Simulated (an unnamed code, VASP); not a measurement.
## Two plane-wave programs on Mg3ZrN3

```
Mg Zr N
1.0
     5.24106    0.00000    0.00000
    -2.62053    4.53889    0.00000
     0.00000    0.00000    3.93593
Mg Zr N
3 1 3
Direct
  0.54669 0.00000 0.00000
  0.00000 0.54669 0.00000
  0.45331 0.45331 0.00000
  0.00000 0.00000 0.50000
  0.33333 0.66667 0.50000
  0.66667 0.33333 0.50000
  0.00000 0.00000 0.00000
```

Alike in both runs: functional PBE; k mesh 3 × 3 × 3; occupations gaussian, width 0.15 eV; no spin polarisation.

The unnamed code relaxed the structure, and its values are those at the end. VASP's run is a single point on that final structure, the one shown.

|  | VASP | unnamed code |
| --- | --- | --- |
| version | VASP 6.6.1 | unnamed code |
| potentials or method | VASP PAW PBE potentials, release 64 (Mg, Zr_sv, N) | scalar-relativistic, plane waves, PAW |
| plane-wave cutoff (eV) | 600 | 420 |
| valence electrons in the cell | 33 | 57 |

```tsv
	VASP	unnamed code	unnamed code less VASP
gap on the k mesh at the Fermi level (eV)	none	none	-
pressure (GPa)	-0.3	-0.1	+0.21
rms of the force components (eV/Å)	0.004	0.002	-0.0021
```

A gap of «none» marks a metal or a gap that the smearing closes. VASP's potentials hold 33 valence electrons a cell and the unnamed code's 57, so a difference there can come from the potentials and not from the codes.

The k mesh is coarse, so the values compare programs but aren't converged.

Time and hardware:

|  | unnamed code | VASP |
| --- | --- | --- |
| wall time | 36 s | not given |
| run on | 1 thread | 1 core |
| processor | Intel Xeon Platinum 8375C (Ice Lake) | Intel Xeon (Emerald Rapids) |
| launch command | `dft run input.yaml --threads 1 --pin off --max-ram 2560MiB --backend cpu --events-out ev --progress --plain --runs-dir out` | `mpirun -np 1 vasp_std > vasp.out` |

Each run was timed once on a host shared with other jobs, which can slow it. The unnamed code's time covers its whole relaxation, of 14 steps. The unnamed code was a development build.
